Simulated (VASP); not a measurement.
# P (Pm-3m) in VASP: notebook

P is run at these levels: PBEsol; tasks: single point, relaxation of shape and atoms at fixed volume.

All numbers are computed with VASP 6.6.1; they aren't measurements. Logs are shortened: lines on timing, memory, paths and dates and some standing lists are left out, and cuts for length are marked.

## Step 1: The cell of the first run

The structure is cubic, space group Pm-3m (No. 221). Conventional cell: a = 2.446 Å, b = 2.446 Å, c = 2.446 Å, α = 90.00°, β = 90.00°, γ = 90.00°. P (site symmetry m-3m) has 6 P at 2.45 Å within 3.2 Å.

This isn't the form of P at room conditions, which is orthorhombic.

## Step 2: Single point, PBEsol (14.63 Å³/atom)

The input, INCAR:

```
  PREC = Accurate
  ENCUT = 520
  EDIFF = 1E-7
  ISMEAR = 0
  SIGMA = 0.1
  LREAL = F
  LASPH = T
  NELM = 80
  ALGO = Normal
  ISIF = 2
  LWAVE = F
  LCHARG = T
  GGA = PS
  LELF = T
  LVHAR = T
  NBANDS = 8
```

The input, KPOINTS:

```
regular mesh
0
Gamma
  18 18 18
```

The input, POSCAR:

```
P
1.0
    2.4455831676      0.0000000000      0.0000000000
    0.0000000000      2.4455831676      0.0000000000
    0.0000000000      0.0000000000      2.4456055849
P
1
Direct
    0.0000000000      0.0000000000      0.0000000000
```

Potentials or basis: VASP PAW PBE potentials, release 64 (P).

On the command line:

```sh
cat potpaw_PBE.64/P/POTCAR > POTCAR
mpirun -np 1 vasp_std > vasp.out
```

OUTCAR:

```text
PREC = Accurate
   ENCUT = 520
   EDIFF = 1E-7
   ISMEAR = 0
   LREAL = F
   LASPH = T
   NELM = 80
   ISIF = 2
   GGA = PS

 ion  position               nearest neighbor table
   1  0.000  0.000  0.000-

  LATTYP: Found a simple cubic cell.
 ALAT       =     2.4455831676

  Lattice vectors:

 A1 = (   2.4455831676,   0.0000000000,   0.0000000000)
 A2 = (   0.0000000000,   2.4455831676,   0.0000000000)
 A3 = (   0.0000000000,   0.0000000000,   2.4456055849)

Analysis of symmetry for initial positions (statically):
=====================================================================
 Subroutine PRICEL returns:
 Original cell was already a primitive cell.

 Routine SETGRP: Setting up the symmetry group for a
 simple cubic supercell.

 Subroutine GETGRP returns: Found 48 space group operations
 (whereof 48 operations were pure point group operations)
 out of a pool of 48 trial point group operations.

The static configuration has the point symmetry O_h .

Analysis of symmetry for dynamics (positions and initial velocities):
=====================================================================
 Subroutine PRICEL returns:
 Original cell was already a primitive cell.

 Routine SETGRP: Setting up the symmetry group for a
 simple cubic supercell.

 Subroutine GETGRP returns: Found 48 space group operations
 (whereof 48 operations were pure point group operations)
 out of a pool of 48 trial point group operations.

The dynamic configuration has the point symmetry O_h .

 Subroutine INISYM returns: Found 48 space group operations
 (whereof 48 operations are pure point group operations),
 and found     1 'primitive' translations

----------------------------------------------------------------------------------------

                                     Primitive cell

  volume of cell :      14.6269

  direct lattice vectors                    reciprocal lattice vectors
     2.445583168  0.000000000  0.000000000     0.408900426  0.000000000  0.000000000
     0.000000000  2.445583168  0.000000000     0.000000000  0.408900426  0.000000000
     0.000000000  0.000000000  2.445605585     0.000000000  0.000000000  0.408896678

  length of vectors
     2.445583168  2.445583168  2.445605585     0.408900426  0.408900426  0.408896678

  position of ions in fractional coordinates (direct lattice)
     0.000000000  0.000000000  0.000000000

  ion indices of the primitive-cell ions
   primitive index   ion index
                 1           1

----------------------------------------------------------------------------------------

 KPOINTS: regular mesh

Automatic generation of k-mesh.
 Grid dimensions read from file:
 generate k-points for:   18   18   18

 Generating k-lattice:

  Cartesian coordinates                     Fractional coordinates (reciprocal lattice)
     0.022716690  0.000000000  0.000000000     0.055555556  0.000000000  0.000000000
     0.000000000  0.022716690  0.000000000     0.000000000  0.055555556  0.000000000
     0.000000000  0.000000000  0.022716482     0.000000000  0.000000000  0.055555556

  Length of vectors
     0.022716690  0.022716690  0.022716482

  Shift w.r.t. Gamma in fractional coordinates (k-lattice)
     0.000000000  0.000000000  0.000000000

 Subroutine IBZKPT returns following result:
 ===========================================

 Found    220 irreducible k-points:

 Following reciprocal coordinates:
            Coordinates               Weight
  0.000000  0.000000  0.000000      1.000000
  0.055556  0.000000  0.000000      6.000000
  0.111111  0.000000  0.000000      6.000000
  0.166667  0.000000  0.000000      6.000000
  0.222222  0.000000  0.000000      6.000000
  0.277778  0.000000  0.000000      6.000000
[... 16 lines left out ...]
  0.277778  0.111111  0.000000     24.000000
  0.333333  0.111111  0.000000     24.000000
 [... further k-points ...]
   k-points           NKPTS =    220   k-points in BZ     NKDIM =    220   number of bands    NBANDS=      8
   number of dos      NEDOS =    301   number of ions     NIONS =      1
   total plane-waves  NPLWV =   5832
   dimension x,y,z NGX =    18 NGY =   18 NGZ =   18
   dimension x,y,z NGXF=    36 NGYF=   36 NGZF=   36
   ions per type =               1
   NGX,Y,Z   is equivalent  to a cutoff of  12.24, 12.24, 12.24 a.u.
   NGXF,Y,Z  is equivalent  to a cutoff of  24.47, 24.47, 24.47 a.u.
 SYSTEM =  unknown system
   PREC   = accura    normal or accurate (medium, high low for compatibility)
   ISTART =      0    job   : 0-new  1-cont  2-samecut
   ICHARG =      2    charge: 1-file 2-atom 10-const
   ISPIN  =      1    spin polarized calculation?
   LNONCOLLINEAR =      F non collinear calculations
   LSORBIT =      F    spin-orbit coupling
   LASPH  =      T    aspherical Exc in radial PAW
   ENCUT  =  520.0 eV  38.22 Ry    6.18 a.u.   4.55  4.55  4.55*2*pi/ulx,y,z
   NELM   =     80;   NELMIN=  2; NELMDL= -5     # of ELM steps
   EDIFF  = 0.1E-06   stopping-criterion for ELM
   LREAL  =      F    real-space projection
   EDIFFG = 0.1E-05   stopping-criterion for IOM
   NSW    =      0    number of steps for IOM
   IBRION =     -1    ionic relax: 0-MD 1-quasi-New 2-CG
   NFREE  =      0    steps in history (QN), initial steepest desc. (CG)
   ISIF   =      2    stress and relaxation
   ISYM   =      2    0-nonsym 1-usesym 2-fastsym
   POTIM  = 0.5000    time-step for ionic-motion
   TEBEG  =    0.0;   TEEND  =   0.0 temperature during run
   PSTRESS=    0.0 pullay stress
   NELECT =       5.0000    total number of electrons
   NUPDOWN=      -1.0000    fix difference up-down
   EMIN   =  10.00;   EMAX   =-10.00  energy-range for DOS
   EFERMI =   0.00;   METHOD = LEGACY
   ISMEAR =     0;   SIGMA  =   0.10  broadening in eV -4-tet -1-fermi 0-gaus
   EFERMI_NEDOS =   21; number of points for ismear=-14 and -15
   IALGO  =     38    algorithm
   IMIX   =      4    mixing-type and parameters
     AMIX     =   0.40;   BMIX     =  1.00
     AMIX_MAG =   1.60;   BMIX_MAG =  1.00
  volume/ion in A,a.u.               =      14.63        98.71
  Fermi-wavevector in a.u.,A,eV,Ry     =   1.144672  2.163116 17.827361  1.310274
  Thomas-Fermi vector in A             =   2.281363
   LORBIT       =      0    0 simple, 1 ext, 2 COOP (PROOUT), +10 PAW based schemes
   GGA     = PS    functional components
   LHFCALC =     F    Hartree Fock is set to
   AEXX    =    0.0000 exact exchange contribution
   IVDW    =     0    specifies the selected vdW correction
   LEPSILON=     F    determine dielectric tensor
   LRPA    =     F    only Hartree local field effects (RPA)
 non-spin polarized calculation
 Gauss-broadening in eV      SIGMA  =   0.10
  energy-cutoff  :      520.00
  volume of cell :       14.63
 maximum number of plane-waves:       407
   NGX =  9   NGY =  9   NGZ =  9

 number of electron       4.9999993 magnetization

 Free energy of the ion-electron system (eV)
  ---------------------------------------------------
  ext. energy  EPLUGINS =         0.00000000
  ---------------------------------------------------
  free energy    TOTEN  =        -5.76124471 eV

  energy without entropy =       -5.75907925  energy(sigma->0) =       -5.76016198

 E-fermi :   9.4466     XC(G=0): -11.3589

 val. band max:        9.3959299628   @ k =   0.1667   0.1111   0.0000
 cond. band min:       9.4466626678   @ k =   0.1667   0.1111   0.0556
 fundamental gap:      0.0507327050
 Fermi energy:         9.4465582402

 k-point     1 :       0.0000    0.0000    0.0000
  band No.  band energies     occupation
      1      -6.9379      2.00000
      2      14.5114      0.00000
      3      14.5118      0.00000
      4      14.5118      0.00000
      5      16.3702      0.00000
      6      16.3703      0.00000
      7      23.5399      0.00000
      8      33.9738      0.00000

 k-point     2 :       0.0556    0.0000    0.0000
  band No.  band energies     occupation
      1      -6.8676      2.00000
      2      13.1688      0.00000
      3      14.5669      0.00000
      4      14.5672      0.00000
      5      16.4268      0.00000
      6      17.6239      0.00000
      7      23.7851      0.00000
      8      33.4142      0.00000

 k-point     3 :       0.1111    0.0000    0.0000
  band No.  band energies     occupation
      1      -6.6572      2.00000
      2      11.2027      0.00000
      3      14.7318      0.00000
      4      14.7322      0.00000
      5      16.5942      0.00000
      6      19.2646      0.00000
      7      24.5656      0.00000
      8      32.0976      0.00000

 k-point     4 :       0.1667    0.0000    0.0000
  band No.  band energies     occupation
      1      -6.3087      2.00000
      2       9.2360      1.99710
      3      15.0019      0.00000
      4      15.0023      0.00000
      5      16.8654      0.00000
      6      20.5990      0.00000
      7      25.9024      0.00000
      8      30.5114      0.00000

 k-point     5 :       0.2222    0.0000    0.0000
  band No.  band energies     occupation
      1      -5.8263      2.00000
      2       7.3466      2.00000
      3      15.3679      0.00000
      4      15.3683      0.00000
      5      17.2264      0.00000
      6      21.6489      0.00000
      7      27.5604      0.00000
      8      28.9000      0.00000
[... 177 lines left out ...]
 k-point    22 :       0.2222    0.1111    0.0000
  band No.  band energies     occupation
      1      -5.5463      2.00000
      2       7.5642      2.00000
      3      12.2868      0.00000
      4      15.5851      0.00000
      5      19.1324      0.00000
      6      23.2548      0.00000
      7      25.9118      0.00000
      8      28.7418      0.00000

 k-point    23 :       0.2778    0.1111    0.0000
  band No.  band energies     occupation
      1      -4.9383      2.00000
      2       5.8072      2.00000
      3      12.7535      0.00000
      4      16.0286      0.00000
      5      19.6113      0.00000
      6      23.5205      0.00000
      7      25.3496      0.00000
      8      27.5841      0.00000

 k-point    24 :       0.3333    0.1111    0.0000
  band No.  band energies     occupation
      1      -4.2207      2.00000
      2       4.1807      2.00000
      3      13.2854      0.00000
      4      16.5201      0.00000
      5      20.1039      0.00000
      6      22.7256      0.00000
      7      25.6745      0.00000
      8      26.2350      0.00000

 [... further k-points ...]

------------------------ aborting loop because EDIFF is reached ----------------------------------------

  FORCE on cell =-STRESS in cart. coord.  units (eV):
  Direction    XX          YY          ZZ          XY          YZ          ZX
  --------------------------------------------------------------------------------------
  -------------------------------------------------------------------------------------
  Total       -0.2885941     -0.2885941     -0.2885994     -0.0000000     -0.0000000      0.0000000
  in kB      -31.6116170    -31.6116170    -31.6121965     -0.0000000     -0.0000000      0.0000000
  external PRESSURE =     -31.6118102 kB  Pullay stress =       0.0000000 kB

 VOLUME and BASIS-vectors are now :
 -----------------------------------------------------------------------------
  energy-cutoff  :      520.00
  volume of cell :       14.63
      direct lattice vectors                 reciprocal lattice vectors
     2.445583168  0.000000000  0.000000000     0.408900426  0.000000000  0.000000000
     0.000000000  2.445583168  0.000000000     0.000000000  0.408900426  0.000000000
     0.000000000  0.000000000  2.445605585     0.000000000  0.000000000  0.408896678

 POSITION                                       TOTAL-FORCE (eV/Angst)
 -----------------------------------------------------------------------------------
      0.00000      0.00000      0.00000         0.000000      0.000000      0.000000
 -----------------------------------------------------------------------------------
    total drift:                               -0.000000      0.000000     -0.000000

  FREE ENERGIE OF THE ION-ELECTRON SYSTEM (eV)
  ---------------------------------------------------
  free  energy   TOTEN  =        -5.7612447142 eV

  energy  without entropy=       -5.7590792453  energy(sigma->0) =       -5.76016198
```

Run time: 23 s. Hardware: 1 thread of Intel Xeon 8259CL, shared host; peak memory 0.13 GiB.

Results:

| Property | Result |
| --- | --- |
| Free energy | -5.7612 eV |
| Pressure | -3.2 GPa |
| Band gap on the k mesh | zero (an odd number of electrons rules out a gap without spin polarisation) |

Levels at points of the mesh, in eV from the Fermi level:
| k point | band 1 | band 2 | band 3 | band 4 | band 5 | band 6 |
| --- | --- | --- | --- | --- | --- | --- |
| (0.00, 0.00, 0.00) | -16.38 | 5.06 | 5.07 | 5.07 | 6.92 | 6.92 |
| (0.50, 0.00, 0.00) | -12.06 | -8.59 | 7.88 | 7.88 | 9.51 | 14.43 |
| (0.50, 0.50, 0.00) | -7.38 | -5.18 | -5.18 | 0.99 | 10.47 | 16.99 |
| (0.50, 0.50, 0.50) | -2.08 | -2.08 | -2.08 | -1.60 | 4.73 | 4.73 |

Caveat: the cell stands under tension; the PAW data sets were made with another functional, which shifts forces and pressure a little; an odd number of electrons without spin polarisation forces a metal; a magnetic or distorted state may lie lower.

## Step 3: Single point, PBEsol (15.05 Å³/atom)

This run uses another cell than the first one, of 15.05 Å³/atom.

The input, INCAR:

```
SYSTEM = P
  PREC = Accurate
  ENCUT = 520
  EDIFF = 1E-6
  ISMEAR = 0
  SIGMA = 0.1
  LREAL = .False.
  LASPH = .True.
  NELM = 80
  ALGO = Normal
  ISIF = 2
  LWAVE = .False.
  LCHARG = .False.
  GGA = PS
  NBANDS = 8
```

The input, KPOINTS:

```
regular mesh
0
Gamma
  18 18 18
  0 0 0
```

The input, POSCAR:

```
P
1.0
    2.4690998330      0.0000000000      0.0000000000
    0.0000000000      2.4690998330      0.0000000000
    0.0000000000      0.0000000000      2.4691224659
P
1
Direct
    0.0000000000      0.0000000000      0.0000000000
```

Potentials or basis: VASP PAW PBE potentials, release 64 (P).

On the command line:

```sh
cat potpaw_PBE.64/P/POTCAR > POTCAR
mpirun -np 1 vasp_std > vasp.out
```

OUTCAR:

```text
SYSTEM = P
   PREC = Accurate
   ENCUT = 520
   EDIFF = 1E-6
   ISMEAR = 0
   LREAL = .False.
   LASPH = .True.
   NELM = 80
   ISIF = 2
   GGA = PS

 ion  position               nearest neighbor table
   1  0.000  0.000  0.000-

  LATTYP: Found a simple cubic cell.
 ALAT       =     2.4690998330

  Lattice vectors:

 A1 = (   2.4690998330,   0.0000000000,   0.0000000000)
[... 440 lines left out ...]
      4      15.8932      0.00000
      5      19.6012      0.00000
      6      22.1451      0.00000
      7      25.0083      0.00000
      8      25.6316      0.00000

 [... further k-points ...]

------------------------ aborting loop because EDIFF is reached ----------------------------------------

  FORCE on cell =-STRESS in cart. coord.  units (eV):
  Direction    XX          YY          ZZ          XY          YZ          ZX
  --------------------------------------------------------------------------------------
  -------------------------------------------------------------------------------------
  Total       -0.5849013     -0.5849013     -0.5849120      0.0000000     -0.0000000      0.0000000
  in kB      -62.2548515    -62.2548515    -62.2559928      0.0000000     -0.0000000      0.0000000
  external PRESSURE =     -62.2552319 kB  Pullay stress =       0.0000000 kB

 VOLUME and BASIS-vectors are now :
 -----------------------------------------------------------------------------
  energy-cutoff  :      520.00
  volume of cell :       15.05
      direct lattice vectors                 reciprocal lattice vectors
     2.469099833  0.000000000  0.000000000     0.405005900  0.000000000  0.000000000
     0.000000000  2.469099833  0.000000000     0.000000000  0.405005900  0.000000000
     0.000000000  0.000000000  2.469122466     0.000000000  0.000000000  0.405002188

 POSITION                                       TOTAL-FORCE (eV/Angst)
 -----------------------------------------------------------------------------------
      0.00000      0.00000      0.00000         0.000000      0.000000      0.000000
 -----------------------------------------------------------------------------------
    total drift:                               -0.000000      0.000000      0.000000

  FREE ENERGIE OF THE ION-ELECTRON SYSTEM (eV)
  ---------------------------------------------------
  free  energy   TOTEN  =        -5.7487454919 eV

  energy  without entropy=       -5.7465013776  energy(sigma->0) =       -5.74762343
```

stdout:

```text
POSCAR found type information on POSCAR P
 POSCAR found :  1 types and       1 ions
 scaLAPACK will be used
 -----------------------------------------------------------------------------
|                                                                             |
|                                                                             |
|     You enforced a specific xc type in the INCAR file but a different       |
|     I HOPE YOU KNOW WHAT YOU ARE DOING!                                     |
|                                                                             |
 -----------------------------------------------------------------------------

 LDA part: xc-table for (Slater+PW92), standard interpolation
 POSCAR, INCAR and KPOINTS ok, starting setup
 FFT: planning ... GRIDC
 FFT: planning ... GRID_SOFT
 FFT: planning ... GRID
 WAVECAR not read
 entering main loop
```

Run time: 13 s. Hardware: 1 thread of Intel Xeon 8259CL, shared host; peak memory 0.13 GiB.

What came out:

```
Free energy            : -5.7487 eV
Pressure               : -6.2 GPa
Band gap on the k mesh : zero (an odd number of electrons rules out a gap without spin polarisation)
```

Caveat: the cell stands under tension; the PAW data sets were made with another functional, which shifts forces and pressure a little; an odd number of electrons without spin polarisation forces a metal; a magnetic or distorted state may lie lower.

## Step 4: Relaxation of shape and atoms at fixed volume, PBEsol (13.35 Å³/atom)

This run uses another cell than the first one, of 13.35 Å³/atom.

The input, INCAR:

```
SYSTEM = P
  PREC = Accurate
  ENCUT = 600
  EDIFF = 1E-6
  ISMEAR = 0
  SIGMA = 0.1
  LREAL = .FALSE.
  LASPH = .TRUE.
  NELM = 80
  ALGO = Normal
  ISIF = 4
  LWAVE = .FALSE.
  LCHARG = .FALSE.
  GGA = PS
  IBRION = 2
  NSW = 50
  EDIFFG = -0.01
```

The input, KPOINTS:

```
regular mesh
0
G
  18 18 18
  0 0 0
```

The input, POSCAR:

```
P
1.0
    2.3721709302      0.0000000000      0.0000000000
    0.0000000000      2.3721709302      0.0000000000
    0.0000000000      0.0000000000      2.3721926745
P
1
Direct
    0.0000000000      0.0000000000      0.0000000000
```

On the command line:

```sh
cat potpaw_PBE.64/P/POTCAR > POTCAR
mpirun -np 1 vasp_std > vasp.out
```

Wall time 17 s (1 thread of Intel Xeon 8259CL, shared host); peak memory 0.13 GiB.

It converged, with:

| Quantity | Value |
| --- | --- |
| Free energy | -5.7435 eV |
| Pressure after relaxing | 8.7 GPa |
| Band gap on the k mesh | zero (an odd number of electrons rules out a gap without spin polarisation) |

Final structure:
```xyz
1
Lattice="2.3722 0.0000 0.0000 0.0000 2.3722 0.0000 0.0000 0.0000 2.3722" Properties=species:S:1:pos:R:3 pbc="T T T"
P     0.0000    0.0000    0.0000
```

Levels at points of the mesh, in eV from the Fermi level:
```tsv
k point	band 1	band 2	band 3	band 4	band 5	band 6
(0.00, 0.00, 0.00)	-17.35	5.58	5.58	5.58	6.80	6.80
(0.50, 0.00, 0.00)	-12.54	-9.41	8.79	8.79	9.59	14.82
(0.50, 0.50, 0.00)	-7.27	-5.63	-5.63	0.41	11.80	17.60
(0.50, 0.50, 0.50)	-2.18	-2.18	-2.18	-0.50	4.42	4.42
```

Caveat: the PAW data sets were made with another functional, which shifts forces and pressure a little; an odd number of electrons without spin polarisation forces a metal; a magnetic or distorted state may lie lower.

## Step 5: Overview

| task | cell | cutoff (eV) | gap on the mesh (eV) | pressure (GPa) |
| --- | --- | --- | --- | --- |
| single point | a = 2.446 Å, 1 atom | 520 | none | -3.2 |
| single point | a = 2.469 Å, 1 atom | 520 | none | -6.2 |
| relaxation of shape and atoms at fixed volume | relaxed from a = 2.372 Å, 1 atom | 600 | none | 8.7 |

Alike in all rows: level PBEsol; potentials or basis VASP PAW PBE potentials, release 64 (P); no spin polarisation; k mesh 18 × 18 × 18; smearing gaussian 0.1 eV.

Caveats: the PAW data sets were made with another functional, which shifts forces and pressure a little; an odd number of electrons without spin polarisation forces a metal; a magnetic or distorted state may lie lower; the cell stands under tension (at least some runs).

Total energies depend on the potentials used, so only differences within one code and one set of settings carry meaning.

The gap in the log of VASP goes by the Fermi energy; the results here count the filled bands.